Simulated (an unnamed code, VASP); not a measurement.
## One calculation of TlO2, two programs

```xyz
6
Lattice="3.2802 0.0000 0.0000 0.0000 3.2802 0.0000 0.0000 0.0000 6.5216" Properties=species:S:1:pos:R:3 pbc="T T T"
Tl    0.0000    1.6401    4.6961
Tl    1.6401    0.0000    1.8255
O     0.0000    0.0000    0.0000
O     1.6401    1.6401    0.0000
O     0.0000    1.6401    2.4110
O     1.6401    0.0000    4.1106
```

Alike in both runs: functional r2SCAN; k mesh 12 × 12 × 6; occupations gaussian, width 0.1 eV; no spin polarisation.

The unnamed code relaxed the structure, and its values are those at the end. VASP's run is a single point on that final structure, the one shown.

```csv
,VASP,unnamed code
version,VASP 6.6.1,unnamed code
potentials or method,"VASP PAW PBE potentials, release 64 (Tl_d, O)","scalar-relativistic, plane waves, PAW"
plane-wave cutoff (eV),520,500
valence electrons in the cell,50,50
```

|  | VASP | unnamed code | unnamed code less VASP |
| --- | --- | --- | --- |
| gap on the k mesh at the Fermi level (eV) | none | none | - |
| pressure (GPa) | 0.7 | 0.0 | -0.74 |
| rms of the force components (eV/Å) | 0.005 | 0.001 | -0.0035 |

VASP's potentials were made for PBE, not for r2SCAN. A gap of «none» marks a metal or a gap that the smearing closes.

Neither program's run includes spin-orbit coupling.

Time and hardware:

|  | unnamed code | VASP |
| --- | --- | --- |
| wall time | 125 s | not given |
| run on | 1 thread | 1 core |
| processor | Arm Neoverse V2 | virtual AMD Turin |
| launch command | `dft run input.yaml --threads 1 --pin off --max-ram 2560MiB --backend cpu --events-out ev --progress --plain --runs-dir out` | `mpirun -np 1 vasp_std > vasp.out` |

Each time is that of a single run on a host shared with other jobs, which can slow it. The unnamed code's time covers its whole relaxation, of 5 steps. The unnamed code was a development build. These times show the scale of the cost.
